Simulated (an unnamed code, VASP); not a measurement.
## LiF: VASP beside the unnamed code

INCAR

```
SYSTEM = LiF
  PREC = Accurate
  ENCUT = 600
  EDIFF = 1E-7
  ISMEAR = 0
  SIGMA = 0.1
  LREAL = .False.
  LASPH = .True.
  NELM = 60
  ALGO = Normal
  ISIF = 3
  LWAVE = .False.
  LCHARG = .False.
  IBRION = 2
  NSW = 100
  EDIFFG = -0.05
```

KPOINTS

```
Automatic mesh
0
Gamma
  8 8 8
  0 0 0
```

File POSCAR:

```
LiF
1.0
    0.0000000000      2.0417135700      2.0417135700
    2.0417135700      0.0000000000      2.0417135700
    2.0417135700      2.0417135700      0.0000000000
Li F
1 1
Direct
    0.0000000000      0.0000000000      0.0000000000
    0.5000000000      0.5000000000      0.5000000000
```

Input for the unnamed code:

```yaml
crystal:
  lattice:
    - [0.0, 2.04171357, 2.04171357]
    - [2.04171357, 0.0, 2.04171357]
    - [2.04171357, 2.04171357, 0.0]
  atoms:
    - { symbol: Li, position: [0.0, 0.0, 0.0] }
    - { symbol: F, position: [0.5, 0.5, 0.5] }
basis:
  ecutwfc: 420
kpoints:
  mp_grid: { grid: [8, 8, 8] }
hamiltonian:
  xc: lda
  pseudopotentials: { kind: paw, paw: { folder: soft_1 } }
scf:
  occupations: { method: gaussian, width: 0.1 }
output:
  forces: true
  stress: true
  eigenvalues: true
relax:
  adjacent_minimum: "off"
  f_tol: 0.05
  max_steps: 80
  cell: { stress_tol: 0.5 }
```

Alike in both runs: task relaxation of cell and atoms; functional LDA; k mesh 8 × 8 × 8; occupations gaussian, width 0.1 eV; no spin polarisation.

|  | VASP | unnamed code |
| --- | --- | --- |
| version | VASP 6.6.1 | unnamed code |
| potentials or method | VASP PAW LDA potentials, release 64 (Li_sv, F), cutoff 600 eV | scalar-relativistic, plane waves, PAW |
| valence electrons in the cell | 10 | 10 |

```csv
,VASP,unnamed code,unnamed code less VASP
"gap on the k mesh at the Fermi level, each at its own relaxed structure (eV)",9.71,9.71,-0.004
relaxed volume (Å³/atom),7.45,7.46,+0.008
relaxed cell length with the largest relative difference (Å),2.762,2.763,+0.0010
```

LDA's correlation is that of Perdew and Zunger in VASP and of Perdew and Wang (1992) in the unnamed code.

Noted on VASP's run: the cutoff is short for stress, so the pressure is rough.

How long it took:

- unnamed code: 4 s of wall time on 2 threads of an Arm Neoverse V1, started by `dft run input.yaml --threads 2 --pin off --max-ram 5120MiB --backend cpu --events-out ev --progress --plain --runs-dir out`.

Each run was timed once on a host shared with other jobs, which can slow it. The unnamed code's time covers its whole relaxation, of 7 steps. The unnamed code was a development build.
